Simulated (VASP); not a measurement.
**Hf2Si: single point with PBE**

Crystal: Hf2Si.

```
CELL_PARAMETERS angstrom
0.00000 3.96736 3.96736
3.96736 0.00000 3.96736
3.96736 3.96736 0.00000
ATOMIC_POSITIONS crystal
Hf 0.12500 0.12500 0.12500
Hf 0.62500 0.12500 0.12500
Hf 0.12500 0.12500 0.62500
Hf 0.12500 0.62500 0.12500
Si 0.50000 0.50000 0.50000
Si 0.75000 0.75000 0.75000
```

The cell was built from a structure type or drawn by symmetry, and may not be a known phase.

| Property | Result |
| --- | --- |
| Program | VASP 6.6.1 |
| Task | single point |
| Functional | PBE |
| Potentials or basis | VASP PAW PBE potentials, release 64 (Hf_pv, Si) |
| Cutoff | 500 eV |
| k mesh | 4 × 4 × 4 |
| Occupations | gaussian, width 0.1 eV |
| Spin | no spin polarisation |

The pressure is -0.6 GPa and the band gap on the k mesh is zero (bands 24 and 25 overlap by 0.59 eV).

Levels at points of the mesh, in eV from the Fermi level:
```csv
k point,band 22,band 23,band 24,band 25,band 26,band 27
"(0.00, 0.00, 0.00)",-0.61,-0.61,-0.61,-0.60,-0.60,1.72
"(0.50, 0.00, 0.00)",-1.06,-0.23,-0.06,0.71,0.71,1.03
"(0.50, 0.50, 0.00)",-1.33,0.00,0.00,1.05,1.05,1.24
```

Run time: 25 s on 1 thread of Intel(R) Xeon(R) 6975P-C (Granite Rapids), with other jobs on the host, peak memory 0.25 GiB.

Caveat: spin-orbit coupling is left out, which moves the levels of the heavy elements.
